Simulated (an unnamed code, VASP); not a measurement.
# SnMo2 in VASP and in the unnamed code

```
Sn Mo
1.0
     7.05814    0.00000    0.00000
     0.00000    7.05814    0.00000
     0.00000    0.00000    2.74163
Sn Mo
2 4
Direct
  0.00000 0.00000 0.00000
  0.50000 0.50000 0.50000
  0.26263 0.26263 0.00000
  0.23737 0.76263 0.50000
  0.73737 0.73737 0.00000
  0.76263 0.23737 0.50000
```

Alike in both runs: functional PBE; k mesh 6 × 6 × 14; occupations gaussian, width 0.1 eV; no spin polarisation.

The unnamed code relaxed the structure, and its values are those at the end. VASP's run is a single point on that final structure, the one shown.

|  | VASP | unnamed code |
| --- | --- | --- |
| version | VASP 6.6.1 | unnamed code |
| potentials or method | VASP PAW PBE potentials, release 64 (Sn_d, Mo_sv) | scalar-relativistic, plane waves, PAW |
| plane-wave cutoff (eV) | 520 | 420 |
| valence electrons in the cell | 84 | 84 |

```csv
,VASP,unnamed code,unnamed code less VASP
gap on the k mesh at the Fermi level (eV),none,none,-
pressure (GPa),0.1,0.0,-0.14
```

A gap of «none» marks a metal or a gap that the smearing closes.

Time and hardware:

- unnamed code: 149 s of wall time on 1 thread of an Arm Neoverse V2, started by `dft run input.yaml --threads 1 --pin off --max-ram 2560MiB --backend cpu --events-out ev --progress --plain --runs-dir out`.

Each run was timed once on a host shared with other jobs, which can slow it. The unnamed code's time covers its whole relaxation, of 5 steps. The unnamed code was a development build. These times show the scale of the cost.
